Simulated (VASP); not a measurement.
# ZnO (P6_3mc) in VASP: single point with PBE

Aim: the single point of ZnO with PBE.

Program: VASP 6.6.1. These are calculated values, not measurements. Logs are shortened: lines on timing, memory, paths and dates and some standing lists are left out, and cuts for length are marked.

**1. The cell of the first run**

It takes space group P6_3mc (No. 186, hexagonal). The conventional cell has a = 3.280 Å, b = 3.280 Å, c = 5.294 Å, α = 90.00°, β = 90.00°, γ = 120.00°. Within 2.6 Å of Zn (site symmetry 3m) lie 4 O at 2.00 to 2.01 Å. O (site symmetry 3m) has 4 Zn at 2.00 to 2.01 Å within 2.6 Å.

**2. Single point, PBE**

File INCAR:

```
PREC = Accurate ; ENCUT = 600
EDIFF = 1E-6 ; ISMEAR = 0
SIGMA = 0.02 ; LREAL = F
LASPH = T ; NELM = 120
ALGO = Normal ; ISIF = 2
LWAVE = F ; LCHARG = F
GGA = PE ; NBANDS = 26
GGA_COMPAT = F
```

File KPOINTS:

```
Automatic mesh
0
Gamma
  9 9 6
```

File POSCAR:

```
ZnO
1.0
    3.2799023286      0.0000000000      0.0000000000
   -1.6399511643      2.8404787385      0.0000000000
    0.0000000000      0.0000000000      5.2940630302
Zn O
2 2
Direct
    0.3333333333      0.6666666667     -0.0010388213
    0.6666666667      0.3333333333      0.4989611787
    0.3333333333      0.6666666667      0.3780388213
    0.6666666667      0.3333333333      0.8780388213
```

Potentials or basis: VASP PAW PBE potentials, release 64 (Zn, O).

Run with:

```sh
cat potpaw_PBE.64/Zn/POTCAR potpaw_PBE.64/O/POTCAR > POTCAR
mpirun -np 1 vasp_std > vasp.out
```

OUTCAR:

```text
PREC = Accurate
   ENCUT = 600
   EDIFF = 1E-6
   ISMEAR = 0
   LREAL = F
   LASPH = T
   NELM = 120
   ISIF = 2
   GGA = PE

 ion  position               nearest neighbor table
   1  0.333  0.667  0.999-   4 2.00   4 2.00   4 2.00   3 2.01
   2  0.667  0.333  0.499-   3 2.00   3 2.00   3 2.00   4 2.01
   3  0.333  0.667  0.378-   2 2.00   2 2.00   2 2.00   1 2.01
   4  0.667  0.333  0.878-   1 2.00   1 2.00   1 2.00   2 2.01

  LATTYP: Found a hexagonal cell.
 ALAT       =     3.2799023286
 C/A-ratio  =     1.6140916710

  Lattice vectors:

 A1 = (   3.2799023286,   0.0000000000,   0.0000000000)
 A2 = (  -1.6399511643,   2.8404787385,   0.0000000000)
 A3 = (   0.0000000000,   0.0000000000,   5.2940630302)

Analysis of symmetry for initial positions (statically):
=====================================================================
 Subroutine PRICEL returns:
 Original cell was already a primitive cell.

 Routine SETGRP: Setting up the symmetry group for a
 hexagonal supercell.

 Subroutine GETGRP returns: Found 12 space group operations
 (whereof  6 operations were pure point group operations)
 out of a pool of 24 trial point group operations.

The static configuration has the point symmetry C_3v.
 The point group associated with its full space group is C_6v.

Analysis of symmetry for dynamics (positions and initial velocities):
=====================================================================
 Subroutine PRICEL returns:
 Original cell was already a primitive cell.

 Routine SETGRP: Setting up the symmetry group for a
 hexagonal supercell.

 Subroutine GETGRP returns: Found 12 space group operations
 (whereof  6 operations were pure point group operations)
 out of a pool of 24 trial point group operations.

The dynamic configuration has the point symmetry C_3v.
 The point group associated with its full space group is C_6v.

 Subroutine INISYM returns: Found 12 space group operations
 (whereof  6 operations are pure point group operations),
 and found     1 'primitive' translations

----------------------------------------------------------------------------------------

                                     Primitive cell

  volume of cell :      49.3221

  direct lattice vectors                    reciprocal lattice vectors
     3.279902329  0.000000000  0.000000000     0.304887128  0.176026665  0.000000000
    -1.639951164  2.840478738  0.000000000     0.000000000  0.352053330  0.000000000
     0.000000000  0.000000000  5.294063030     0.000000000  0.000000000  0.188890838

  length of vectors
     3.279902329  3.279902329  5.294063030     0.352053330  0.352053330  0.188890838

  position of ions in fractional coordinates (direct lattice)
     0.333333333  0.666666667  0.998961179
     0.666666667  0.333333333  0.498961179
     0.333333333  0.666666667  0.378038821
     0.666666667  0.333333333  0.878038821

  ion indices of the primitive-cell ions
   primitive index   ion index
                 1           1
                 2           2
                 3           3
                 4           4

----------------------------------------------------------------------------------------

 KPOINTS: Automatic mesh

Automatic generation of k-mesh.
 Grid dimensions read from file:
 generate k-points for:    9    9    6

 Generating k-lattice:

  Cartesian coordinates                     Fractional coordinates (reciprocal lattice)
     0.033876348  0.019558518  0.000000000     0.111111111  0.000000000  0.000000000
     0.000000000  0.039117037  0.000000000     0.000000000  0.111111111  0.000000000
     0.000000000  0.000000000  0.031481806     0.000000000  0.000000000  0.166666667

  Length of vectors
     0.039117037  0.039117037  0.031481806

  Shift w.r.t. Gamma in fractional coordinates (k-lattice)
     0.000000000  0.000000000  0.000000000

 Subroutine IBZKPT returns following result:
 ===========================================

 Found     48 irreducible k-points:

 Following reciprocal coordinates:
            Coordinates               Weight
  0.000000  0.000000  0.000000      1.000000
  0.111111 -0.000000  0.000000      6.000000
  0.222222  0.000000  0.000000      6.000000
  0.333333  0.000000  0.000000      6.000000
  0.444444  0.000000  0.000000      6.000000
  0.111111  0.111111  0.000000      6.000000
[... 16 lines left out ...]
  0.333333  0.222222  0.166667     24.000000
  0.333333  0.333333  0.166667      4.000000
 [... further k-points ...]
   k-points           NKPTS =     48   k-points in BZ     NKDIM =     48   number of bands    NBANDS=     26
   number of dos      NEDOS =    301   number of ions     NIONS =      4
   total plane-waves  NPLWV =  32928
   dimension x,y,z NGX =    28 NGY =   28 NGZ =   42
   dimension x,y,z NGXF=    56 NGYF=   56 NGZF=   84
   ions per type =               2   2
   NGX,Y,Z   is equivalent  to a cutoff of  14.19, 14.19, 13.19 a.u.
   NGXF,Y,Z  is equivalent  to a cutoff of  28.38, 28.38, 26.38 a.u.
 SYSTEM =  unknown system
   PREC   = accura    normal or accurate (medium, high low for compatibility)
   ISTART =      0    job   : 0-new  1-cont  2-samecut
   ICHARG =      2    charge: 1-file 2-atom 10-const
   ISPIN  =      1    spin polarized calculation?
   LNONCOLLINEAR =      F non collinear calculations
   LSORBIT =      F    spin-orbit coupling
   LASPH  =      T    aspherical Exc in radial PAW
   ENCUT  =  600.0 eV  44.10 Ry    6.64 a.u.   6.55  6.55 10.57*2*pi/ulx,y,z
   NELM   =    120;   NELMIN=  2; NELMDL= -5     # of ELM steps
   EDIFF  = 0.1E-05   stopping-criterion for ELM
   LREAL  =      F    real-space projection
   EDIFFG = 0.1E-04   stopping-criterion for IOM
   NSW    =      0    number of steps for IOM
   IBRION =     -1    ionic relax: 0-MD 1-quasi-New 2-CG
   NFREE  =      0    steps in history (QN), initial steepest desc. (CG)
   ISIF   =      2    stress and relaxation
   ISYM   =      2    0-nonsym 1-usesym 2-fastsym
   POTIM  = 0.5000    time-step for ionic-motion
   TEBEG  =    0.0;   TEEND  =   0.0 temperature during run
   PSTRESS=    0.0 pullay stress
   NELECT =      36.0000    total number of electrons
   NUPDOWN=      -1.0000    fix difference up-down
   EMIN   =  10.00;   EMAX   =-10.00  energy-range for DOS
   EFERMI =   0.00;   METHOD = LEGACY
   ISMEAR =     0;   SIGMA  =   0.02  broadening in eV -4-tet -1-fermi 0-gaus
   EFERMI_NEDOS =   21; number of points for ismear=-14 and -15
   IALGO  =     38    algorithm
   IMIX   =      4    mixing-type and parameters
     AMIX     =   0.40;   BMIX     =  1.00
     AMIX_MAG =   1.60;   BMIX_MAG =  1.00
  volume/ion in A,a.u.               =      12.33        83.21
  Fermi-wavevector in a.u.,A,eV,Ry     =   1.473992  2.785441 29.560733  2.172653
  Thomas-Fermi vector in A             =   2.588818
   LORBIT       =      0    0 simple, 1 ext, 2 COOP (PROOUT), +10 PAW based schemes
   GGA     = PE    functional components
   LHFCALC =     F    Hartree Fock is set to
   AEXX    =    0.0000 exact exchange contribution
   IVDW    =     0    specifies the selected vdW correction
   LEPSILON=     F    determine dielectric tensor
   LRPA    =     F    only Hartree local field effects (RPA)
 non-spin polarized calculation
 Gauss-broadening in eV      SIGMA  =   0.02
  energy-cutoff  :      600.00
  volume of cell :       49.32
 maximum number of plane-waves:      1677
 NGX is ok and might be reduce to    28

 number of electron      36.0000013 magnetization

 Free energy of the ion-electron system (eV)
  ---------------------------------------------------
  ext. energy  EPLUGINS =         0.00000000
  ---------------------------------------------------
  free energy    TOTEN  =       -17.86461826 eV

  energy without entropy =      -17.86461826  energy(sigma->0) =      -17.86461826

 E-fermi :   1.0019     XC(G=0): -10.7230

 val. band max:        0.8902320045   @ k =   0.0000   0.0000   0.0000
 cond. band min:       1.6182364433   @ k =   0.0000   0.0000   0.0000
 fundamental gap:      0.7280044389
 Fermi energy:         1.0019480034

 k-point     1 :       0.0000    0.0000    0.0000
  band No.  band energies     occupation
      1     -16.9247      2.00000
      2     -16.2582      2.00000
      3      -4.6447      2.00000
      4      -4.6447      2.00000
      5      -4.6054      2.00000
      6      -4.4890      2.00000
[... 18 lines left out ...]
     25      14.8202      0.00000
     26      14.8202      0.00000

 k-point     2 :       0.1111   -0.0000    0.0000
  band No.  band energies     occupation
      1     -16.8618      2.00000
      2     -16.2302      2.00000
      3      -4.7116      2.00000
      4      -4.6079      2.00000
      5      -4.5670      2.00000
      6      -4.4731      2.00000
[... 18 lines left out ...]
     25      14.7950      0.00000
     26      14.9494      0.00000

 k-point     3 :       0.2222    0.0000    0.0000
  band No.  band energies     occupation
      1     -16.6944      2.00000
      2     -16.1633      2.00000
      3      -4.8404      2.00000
      4      -4.5461      2.00000
      5      -4.5221      2.00000
      6      -4.4122      2.00000
[... 18 lines left out ...]
     25      14.2191      0.00000
     26      14.9167      0.00000

 k-point     4 :       0.3333    0.0000    0.0000
  band No.  band energies     occupation
      1     -16.4822      2.00000
      2     -16.1008      2.00000
      3      -4.9051      2.00000
      4      -4.5763      2.00000
      5      -4.4445      2.00000
      6      -4.2426      2.00000
[... 18 lines left out ...]
     25      14.1042      0.00000
     26      14.7424      0.00000

 k-point     5 :       0.4444    0.0000    0.0000
  band No.  band energies     occupation
      1     -16.3160      2.00000
      2     -16.0828      2.00000
      3      -4.8556      2.00000
      4      -4.6092      2.00000
      5      -4.4087      2.00000
      6      -4.0573      2.00000
[... 18 lines left out ...]
     25      13.9405      0.00000
     26      14.8420      0.00000

 k-point     6 :       0.1111    0.1111    0.0000
  band No.  band energies     occupation
      1     -16.7466      2.00000
      2     -16.1828      2.00000
      3      -4.7788      2.00000
      4      -4.5978      2.00000
      5      -4.5110      2.00000
      6      -4.4631      2.00000
[... 427 lines left out ...]
 k-point    21 :       0.4444    0.1111    0.1667
  band No.  band energies     occupation
      1     -16.2518      2.00000
      2     -16.0952      2.00000
      3      -4.8214      2.00000
      4      -4.6103      2.00000
      5      -4.4040      2.00000
      6      -4.0899      2.00000
[... 18 lines left out ...]
     25      13.5776      0.00000
     26      14.5404      0.00000

 k-point    22 :       0.2222    0.2222    0.1667
  band No.  band energies     occupation
      1     -16.3584      2.00000
      2     -16.1009      2.00000
      3      -4.7338      2.00000
      4      -4.6770      2.00000
      5      -4.3580      2.00000
      6      -4.2990      2.00000
[... 18 lines left out ...]
     25      12.6450      0.00000
     26      15.8215      0.00000

 k-point    23 :       0.3333    0.2222    0.1667
  band No.  band energies     occupation
      1     -16.2222      2.00000
      2     -16.0954      2.00000
      3      -4.6992      2.00000
      4      -4.4980      2.00000
      5      -4.3511      2.00000
      6      -4.1761      2.00000
[... 18 lines left out ...]
     25      13.4092      0.00000
     26      14.8244      0.00000

 k-point    24 :       0.3333    0.3333    0.1667
  band No.  band energies     occupation
      1     -16.1346      2.00000
      2     -16.1346      2.00000
      3      -4.6491      2.00000
      4      -4.3788      2.00000
      5      -4.3788      2.00000
      6      -4.0384      2.00000
[... 18 lines left out ...]
     25      14.1700      0.00000
     26      14.9364      0.00000

 [... further k-points ...]

------------------------ aborting loop because EDIFF is reached ----------------------------------------

  FORCE on cell =-STRESS in cart. coord.  units (eV):
  Direction    XX          YY          ZZ          XY          YZ          ZX
  --------------------------------------------------------------------------------------
  -------------------------------------------------------------------------------------
  Total        0.2099563      0.2099563      0.2034878      0.0000000      0.0000000      0.0000000
  in kB        6.8202120      6.8202120      6.6100903      0.0000000      0.0000000      0.0000000
  external PRESSURE =       6.7501714 kB  Pullay stress =       0.0000000 kB

 VOLUME and BASIS-vectors are now :
 -----------------------------------------------------------------------------
  energy-cutoff  :      600.00
  volume of cell :       49.32
      direct lattice vectors                 reciprocal lattice vectors
     3.279902329  0.000000000  0.000000000     0.304887128  0.176026665  0.000000000
    -1.639951164  2.840478738  0.000000000     0.000000000  0.352053330  0.000000000
     0.000000000  0.000000000  5.294063030     0.000000000  0.000000000  0.188890838

 POSITION                                       TOTAL-FORCE (eV/Angst)
 -----------------------------------------------------------------------------------
     -0.00000      1.89365      5.28856         0.000000     -0.000000      0.001034
      1.63995      0.94683      2.64153         0.000000      0.000000      0.001034
     -0.00000      1.89365      2.00136        -0.000000      0.000000     -0.001034
      1.63995      0.94683      4.64839         0.000000     -0.000000     -0.001034
 -----------------------------------------------------------------------------------
    total drift:                                0.000000      0.000001      0.001755

  FREE ENERGIE OF THE ION-ELECTRON SYSTEM (eV)
  ---------------------------------------------------
  free  energy   TOTEN  =       -17.8646182632 eV

  energy  without entropy=      -17.8646182632  energy(sigma->0) =      -17.86461826
```

It took 91 s on 1 thread of Intel Xeon (Emerald Rapids), shared host; peak memory 0.2 GiB.

Results:

| Quantity | Value |
| --- | --- |
| Free energy | -17.8646 eV |
| Pressure | 0.7 GPa |
| Band gap on the k mesh | 0.73 eV |

Levels at points of the mesh, in eV from the valence-band top:
```csv
k point,band 14,band 15,band 16,band 17,band 18,band 19,band 20,band 21,band 22,band 23
"(0.00, 0.00, 0.00)",-0.75,-0.75,-0.08,0.00,0.00,0.73,5.09,8.07,12.73,12.73
"(0.00, 0.00, 0.50)",-2.23,-0.37,-0.37,-0.37,-0.37,3.36,3.36,9.91,9.91,13.01
```

Caveat: semilocal functionals underestimate gaps, and a narrow one can read as zero.
